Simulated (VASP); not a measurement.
# W6Cl (Pmmm) in VASP: single point with PBE

Aim: the single point of W6Cl with PBE.

Program: VASP 6.6.1. These are calculated values, not measurements. Logs are shortened: lines on timing, memory, paths and dates and some standing lists are left out, and cuts for length are marked.

### Step 1. The cell of the first run

It takes space group Pmmm (No. 47, orthorhombic). The conventional cell has a = 3.118 Å, b = 4.466 Å, c = 9.143 Å, α = 90.00°, β = 90.00°, γ = 90.00°. Within 3.6 Å of W (site symmetry mmm) lie 14 W at 2.72 to 3.14 Å. Within 3.6 Å of W (site symmetry mm2) lie 10 W at 2.72 to 3.15 Å and 2 Cl at 2.82 Å. Within 3.6 Å of W (site symmetry mmm) lie 14 W at 2.70 to 3.15 Å. W (site symmetry mm2) has 10 W at 2.70 to 3.14 Å and 2 Cl at 3.25 Å within 3.6 Å. Within 3.7 Å of Cl (site symmetry mmm) lie 8 W at 2.82 to 3.25 Å and 2 Cl at 3.12 Å.

### Step 2. Single point, PBE

The input, INCAR:

```
PREC = Accurate
ENCUT = 520
EDIFF = 1E-6
ISMEAR = 0
SIGMA = 0.1
LREAL = False
LASPH = True
NELM = 60
ALGO = Normal
ISIF = 2
LWAVE = False
LCHARG = True
GGA = PE
LELF = True
LVHAR = True
NBANDS = 54
```

The input, KPOINTS:

```
Automatic mesh
0
Gamma
  10 8 4
```

The input, POSCAR:

```
W6Cl
1.0
    3.1181246572      0.0000000000      0.0000000000
    0.0000000000      4.4663580760      0.0000000000
    0.0000000000      0.0000000000      9.1428726385
W Cl
6 1
Direct
    0.0000000000      0.0000000000      0.0000000000
    0.5000000000      0.0000000000      0.7564216187
    0.5000000000      0.0000000000      0.2435783813
    0.5000000000      0.5000000000      0.0000000000
    0.0000000000      0.5000000000      0.2411340661
    0.0000000000      0.5000000000      0.7588659339
    0.0000000000      0.0000000000      0.5000000000
```

Potentials or basis: VASP PAW PBE potentials, release 64 (W_sv, Cl).

Command:

```
$ cat potpaw_PBE.64/W_sv/POTCAR potpaw_PBE.64/Cl/POTCAR > POTCAR
$ mpirun -np 1 vasp_std > vasp.out
```

OUTCAR:

```text
PREC = Accurate
   ENCUT = 520
   EDIFF = 1E-6
   ISMEAR = 0
   LREAL = False
   LASPH = True
   NELM = 60
   ISIF = 2
   GGA = PE

 ion  position               nearest neighbor table
   1  0.000  0.000  0.000-   2 2.72   3 2.72   2 2.72   3 2.72   4 2.72   4 2.72   4 2.72   4 2.72
                             6 3.14   5 3.14   5 3.14   6 3.14
   2  0.500  0.000  0.756-   1 2.72   1 2.72   6 2.72   6 2.72   6 2.72   6 2.72   7 2.82   7 2.82
                             4 3.15   4 3.15
   3  0.500  0.000  0.244-   1 2.72   1 2.72   5 2.72   5 2.72   5 2.72   5 2.72   7 2.82   7 2.82
                             4 3.15   4 3.15
   4  0.500  0.500  0.000-   5 2.70   6 2.70   5 2.70   6 2.70   1 2.72   1 2.72   1 2.72   1 2.72
                             3 3.15   2 3.15   2 3.15   3 3.15
   5  0.000  0.500  0.241-   4 2.70   4 2.70   3 2.72   3 2.72   3 2.72   3 2.72   1 3.14   1 3.14

   6  0.000  0.500  0.759-   4 2.70   4 2.70   2 2.72   2 2.72   2 2.72   2 2.72   1 3.14   1 3.14

   7  0.000  0.000  0.500-   2 2.82   3 2.82   2 2.82   3 2.82

  LATTYP: Found a simple orthorhombic cell.
 ALAT       =     3.1181246572
 B/A-ratio  =     1.4323859906
 C/A-ratio  =     2.9321703407

  Lattice vectors:

 A1 = (   3.1181246572,   0.0000000000,   0.0000000000)
 A2 = (   0.0000000000,   4.4663580760,   0.0000000000)
 A3 = (   0.0000000000,   0.0000000000,   9.1428726385)

Analysis of symmetry for initial positions (statically):
=====================================================================
 Subroutine PRICEL returns:
 Original cell was already a primitive cell.

 Routine SETGRP: Setting up the symmetry group for a
 simple orthorhombic supercell.

 Subroutine GETGRP returns: Found  8 space group operations
 (whereof  8 operations were pure point group operations)
 out of a pool of  8 trial point group operations.

The static configuration has the point symmetry D_2h.

Analysis of symmetry for dynamics (positions and initial velocities):
=====================================================================
 Subroutine PRICEL returns:
 Original cell was already a primitive cell.

 Routine SETGRP: Setting up the symmetry group for a
 simple orthorhombic supercell.

 Subroutine GETGRP returns: Found  8 space group operations
 (whereof  8 operations were pure point group operations)
 out of a pool of  8 trial point group operations.

The dynamic configuration has the point symmetry D_2h.

 Subroutine INISYM returns: Found  8 space group operations
 (whereof  8 operations are pure point group operations),
 and found     1 'primitive' translations

----------------------------------------------------------------------------------------

                                     Primitive cell

  volume of cell :     127.3297

  direct lattice vectors                    reciprocal lattice vectors
     3.118124657  0.000000000  0.000000000     0.320705587  0.000000000  0.000000000
     0.000000000  4.466358076  0.000000000     0.000000000  0.223896065  0.000000000
     0.000000000  0.000000000  9.142872639     0.000000000  0.000000000  0.109374815

  length of vectors
     3.118124657  4.466358076  9.142872639     0.320705587  0.223896065  0.109374815

  position of ions in fractional coordinates (direct lattice)
     0.000000000  0.000000000  0.000000000
     0.500000000  0.000000000  0.756421619
     0.500000000  0.000000000  0.243578381
     0.500000000  0.500000000  0.000000000
     0.000000000  0.500000000  0.241134066
     0.000000000  0.500000000  0.758865934
     0.000000000  0.000000000  0.500000000

  ion indices of the primitive-cell ions
   primitive index   ion index
                 1           1
                 2           2
                 3           3
                 4           4
                 5           5
                 6           6
                 7           7

----------------------------------------------------------------------------------------

 KPOINTS: Automatic mesh

Automatic generation of k-mesh.
 Grid dimensions read from file:
 generate k-points for:   10    8    4

 Generating k-lattice:

  Cartesian coordinates                     Fractional coordinates (reciprocal lattice)
     0.032070559  0.000000000  0.000000000     0.100000000  0.000000000  0.000000000
     0.000000000  0.027987008  0.000000000     0.000000000  0.125000000  0.000000000
     0.000000000  0.000000000  0.027343704     0.000000000  0.000000000  0.250000000

  Length of vectors
     0.032070559  0.027987008  0.027343704

  Shift w.r.t. Gamma in fractional coordinates (k-lattice)
     0.000000000  0.000000000  0.000000000

 Subroutine IBZKPT returns following result:
 ===========================================

 Found     90 irreducible k-points:

 Following reciprocal coordinates:
            Coordinates               Weight
  0.000000  0.000000  0.000000      1.000000
  0.100000  0.000000  0.000000      2.000000
  0.200000  0.000000  0.000000      2.000000
  0.300000  0.000000  0.000000      2.000000
  0.400000  0.000000  0.000000      2.000000
  0.500000  0.000000  0.000000      1.000000
[... 16 lines left out ...]
  0.400000  0.375000  0.000000      4.000000
  0.500000  0.375000  0.000000      2.000000
 [... further k-points ...]
   k-points           NKPTS =     90   k-points in BZ     NKDIM =     90   number of bands    NBANDS=     54
   number of dos      NEDOS =    301   number of ions     NIONS =      7
   total plane-waves  NPLWV =  60480
   dimension x,y,z NGX =    24 NGY =   36 NGZ =   70
   dimension x,y,z NGXF=    48 NGYF=   72 NGZF=  140
   ions per type =               6   1
   NGX,Y,Z   is equivalent  to a cutoff of  12.80, 13.40, 12.73 a.u.
   NGXF,Y,Z  is equivalent  to a cutoff of  25.59, 26.80, 25.46 a.u.
 SYSTEM =  unknown system
   PREC   = accura    normal or accurate (medium, high low for compatibility)
   ISTART =      0    job   : 0-new  1-cont  2-samecut
   ICHARG =      2    charge: 1-file 2-atom 10-const
   ISPIN  =      1    spin polarized calculation?
   LNONCOLLINEAR =      F non collinear calculations
   LSORBIT =      F    spin-orbit coupling
   LASPH  =      T    aspherical Exc in radial PAW
   ENCUT  =  520.0 eV  38.22 Ry    6.18 a.u.   5.80  8.30 17.00*2*pi/ulx,y,z
   NELM   =     60;   NELMIN=  2; NELMDL= -5     # of ELM steps
   EDIFF  = 0.1E-05   stopping-criterion for ELM
   LREAL  =      F    real-space projection
   EDIFFG = 0.1E-04   stopping-criterion for IOM
   NSW    =      0    number of steps for IOM
   IBRION =     -1    ionic relax: 0-MD 1-quasi-New 2-CG
   NFREE  =      0    steps in history (QN), initial steepest desc. (CG)
   ISIF   =      2    stress and relaxation
   ISYM   =      2    0-nonsym 1-usesym 2-fastsym
   POTIM  = 0.5000    time-step for ionic-motion
   TEBEG  =    0.0;   TEEND  =   0.0 temperature during run
   PSTRESS=    0.0 pullay stress
   NELECT =      91.0000    total number of electrons
   NUPDOWN=      -1.0000    fix difference up-down
   EMIN   =  10.00;   EMAX   =-10.00  energy-range for DOS
   EFERMI =   0.00;   METHOD = LEGACY
   ISMEAR =     0;   SIGMA  =   0.10  broadening in eV -4-tet -1-fermi 0-gaus
   EFERMI_NEDOS =   21; number of points for ismear=-14 and -15
   IALGO  =     38    algorithm
   IMIX   =      4    mixing-type and parameters
     AMIX     =   0.40;   BMIX     =  1.00
     AMIX_MAG =   1.60;   BMIX_MAG =  1.00
  volume/ion in A,a.u.               =      18.19       122.75
  Fermi-wavevector in a.u.,A,eV,Ry     =   1.463678  2.765949 29.148467  2.142352
  Thomas-Fermi vector in A             =   2.579744
   LORBIT       =      0    0 simple, 1 ext, 2 COOP (PROOUT), +10 PAW based schemes
   GGA     = PE    functional components
   LHFCALC =     F    Hartree Fock is set to
   AEXX    =    0.0000 exact exchange contribution
   IVDW    =     0    specifies the selected vdW correction
   LEPSILON=     F    determine dielectric tensor
   LRPA    =     F    only Hartree local field effects (RPA)
 non-spin polarized calculation
 Gauss-broadening in eV      SIGMA  =   0.10
  energy-cutoff  :      520.00
  volume of cell :      127.33
 maximum number of plane-waves:      3454
 NGX is ok and might be reduce to    24

 number of electron      91.0000018 magnetization

 Free energy of the ion-electron system (eV)
  ---------------------------------------------------
  ext. energy  EPLUGINS =         0.00000000
  ---------------------------------------------------
  free energy    TOTEN  =       -75.62034627 eV

  energy without entropy =      -75.58861087  energy(sigma->0) =      -75.60447857

 E-fermi :   9.1016     XC(G=0): -12.2382

 val. band max:        9.0986790398   @ k =   0.2000   0.1250   0.5000
 cond. band min:       9.1019047707   @ k =   0.1000   0.3750   0.2500
 fundamental gap:      0.0032257309
 Fermi energy:         9.1015991329

 k-point     1 :       0.0000    0.0000    0.0000
  band No.  band energies     occupation
      1     -65.0675      2.00000
      2     -64.9750      2.00000
      3     -64.9536      2.00000
      4     -64.9081      2.00000
      5     -64.8437      2.00000
      6     -64.8225      2.00000
[... 46 lines left out ...]
     53      11.5696      0.00000
     54      11.8471      0.00000

 k-point     2 :       0.1000    0.0000    0.0000
  band No.  band energies     occupation
      1     -65.0617      2.00000
      2     -64.9710      2.00000
      3     -64.9519      2.00000
      4     -64.9077      2.00000
      5     -64.8456      2.00000
      6     -64.8264      2.00000
[... 46 lines left out ...]
     53      11.4061      0.00000
     54      11.7286      0.00000

 k-point     3 :       0.2000    0.0000    0.0000
  band No.  band energies     occupation
      1     -65.0451      2.00000
      2     -64.9600      2.00000
      3     -64.9474      2.00000
      4     -64.9068      2.00000
      5     -64.8513      2.00000
      6     -64.8376      2.00000
[... 46 lines left out ...]
     53      11.4776      0.00000
     54      11.5067      0.00000
[... 1084 lines left out ...]
 k-point    23 :       0.4000    0.3750    0.0000
  band No.  band energies     occupation
      1     -64.9907      2.00000
      2     -64.9366      2.00000
      3     -64.9204      2.00000
      4     -64.9087      2.00000
      5     -64.8790      2.00000
      6     -64.8770      2.00000
[... 46 lines left out ...]
     53      11.7833      0.00000
     54      11.9532      0.00000

 k-point    24 :       0.5000    0.3750    0.0000
  band No.  band energies     occupation
      1     -64.9862      2.00000
      2     -64.9256      2.00000
      3     -64.9180      2.00000
      4     -64.9179      2.00000
      5     -64.8794      2.00000
      6     -64.8792      2.00000
[... 46 lines left out ...]
     53      11.8229      0.00000
     54      12.2343      0.00000

 [... further k-points ...]
[... 5 lines left out ...]
  --------------------------------------------------------------------------------------
  -------------------------------------------------------------------------------------
  Total        0.2939954      0.3613701      0.2936234      0.0000000      0.0000000      0.0000000
  in kB        3.6993163      4.5470855      3.6946356      0.0000000      0.0000000      0.0000000
  external PRESSURE =       3.9803458 kB  Pullay stress =       0.0000000 kB

 VOLUME and BASIS-vectors are now :
 -----------------------------------------------------------------------------
  energy-cutoff  :      520.00
  volume of cell :      127.33
      direct lattice vectors                 reciprocal lattice vectors
     3.118124657  0.000000000  0.000000000     0.320705587  0.000000000  0.000000000
     0.000000000  4.466358076  0.000000000     0.000000000  0.223896065  0.000000000
     0.000000000  0.000000000  9.142872639     0.000000000  0.000000000  0.109374815

 POSITION                                       TOTAL-FORCE (eV/Angst)
 -----------------------------------------------------------------------------------
      0.00000      0.00000      0.00000         0.000000      0.000000      0.000000
      1.55906      0.00000      6.91587         0.000000      0.000000     -0.013041
      1.55906      0.00000      2.22701         0.000000      0.000000      0.013041
      1.55906      2.23318      0.00000         0.000000      0.000000      0.000000
      0.00000      2.23318      2.20466         0.000000      0.000000      0.026832
      0.00000      2.23318      6.93821         0.000000      0.000000     -0.026832
      0.00000      0.00000      4.57144         0.000000      0.000000      0.000000
 -----------------------------------------------------------------------------------
    total drift:                                0.000000     -0.000000     -0.000000

  FREE ENERGIE OF THE ION-ELECTRON SYSTEM (eV)
  ---------------------------------------------------
  free  energy   TOTEN  =       -75.6203462712 eV

  energy  without entropy=      -75.5886108679  energy(sigma->0) =      -75.60447857
```

Wall time 9.9 min (1 thread of Intel Xeon 8481C, shared host); peak memory 0.54 GiB.

Results:

```
Free energy            : -75.6203 eV
Pressure               : 0.4 GPa
Largest force          : 0.027 eV/Å
Band gap on the k mesh : zero (an odd number of electrons rules out a gap without spin polarisation)
```

Forces on the atoms (eV/Å):
```
W    0.000  0.000  0.000
W    0.000  0.000 -0.013
W    0.000  0.000  0.013
W    0.000  0.000  0.000
W    0.000  0.000  0.027
W    0.000  0.000 -0.027
Cl   0.000  0.000  0.000
```

Levels at points of the mesh, in eV from the Fermi level:
| k point | band 42 | band 43 | band 44 | band 45 | band 46 | band 47 | band 48 | band 49 | band 50 | band 51 |
| --- | --- | --- | --- | --- | --- | --- | --- | --- | --- | --- |
| (0.00, 0.00, 0.00) | -1.14 | -0.42 | -0.36 | -0.24 | 0.23 | 0.62 | 1.00 | 1.60 | 1.82 | 2.11 |
| (0.50, 0.00, 0.00) | -1.53 | -1.49 | -1.27 | -1.14 | -0.93 | -0.72 | 0.99 | 0.99 | 1.11 | 1.47 |
| (0.00, 0.50, 0.00) | -0.99 | -0.60 | -0.55 | -0.54 | -0.49 | -0.30 | 0.23 | 0.32 | 0.65 | 0.69 |
| (0.50, 0.50, 0.00) | -1.17 | -0.62 | 0.26 | 1.05 | 1.35 | 1.47 | 1.99 | 2.16 | 2.24 | 2.26 |
| (0.00, 0.00, 0.50) | -1.35 | -0.32 | -0.26 | -0.09 | 0.90 | 1.17 | 1.36 | 1.47 | 1.79 | 1.82 |
| (0.50, 0.00, 0.50) | -1.51 | -1.18 | -1.17 | -1.15 | -0.89 | -0.36 | 0.16 | 0.68 | 1.15 | 1.15 |
| (0.00, 0.50, 0.50) | -0.79 | -0.66 | -0.58 | -0.49 | -0.46 | -0.03 | 0.14 | 0.34 | 0.35 | 0.62 |
| (0.50, 0.50, 0.50) | -1.54 | -0.02 | 0.89 | 1.60 | 1.74 | 1.75 | 1.85 | 1.97 | 2.11 | 2.29 |

Caveat: spin-orbit coupling is left out, which moves the levels of the heavy elements.
